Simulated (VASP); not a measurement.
# TlCl: G0W0 quasiparticle levels with PBE

TlCl:

```xyz
2
Lattice="3.8388 0.0000 0.0000 0.0000 3.8388 0.0000 0.0000 0.0000 3.8388" Properties=species:S:1:pos:R:3 pbc="T T T"
Tl    0.0000    0.0000    0.0000
Cl    1.9194    1.9194    1.9194
```

| Quantity | Value |
| --- | --- |
| Program | VASP 6.6.1 |
| Task | G0W0 quasiparticle levels |
| Functional | PBE |
| Potentials or basis | VASP PAW PBE potentials, release 64 (Tl_d_GW, Cl_GW) |
| Cutoff | 500 eV |
| k mesh | 4 × 4 × 4 |
| Occupations | gaussian, width 0.01 eV |
| Spin | no spin polarisation |
| Dipole correction | no |
| GW scheme | G0W0 |
| GW iterations | 1 |
| Cutoff of the response function | 150 |
| Frequency points | 96 |
| Empty bands | 235 |
| Further INCAR settings | ALGO = EVGW0; EDIFF = 1e-08; NBANDS = 246 |

```
Quasiparticle gap                                   : 3.22 eV
Least direct quasiparticle gap                      : 3.22 eV
Band gap of the starting levels on the mesh         : 2.09 eV
Least direct gap of the starting levels on the mesh : 2.09 eV
```

Run time: 18 min on 1 thread of Intel Xeon 8259CL, with other jobs on the host, peak memory 0.8 GiB.

Caveat: the k points lie up to 0.41 Å⁻¹ apart; bands, screening cutoff and mesh are small and nothing is extrapolated, so the quasiparticle values aren't converged; spin-orbit coupling is left out, which moves the levels of the heavy elements.
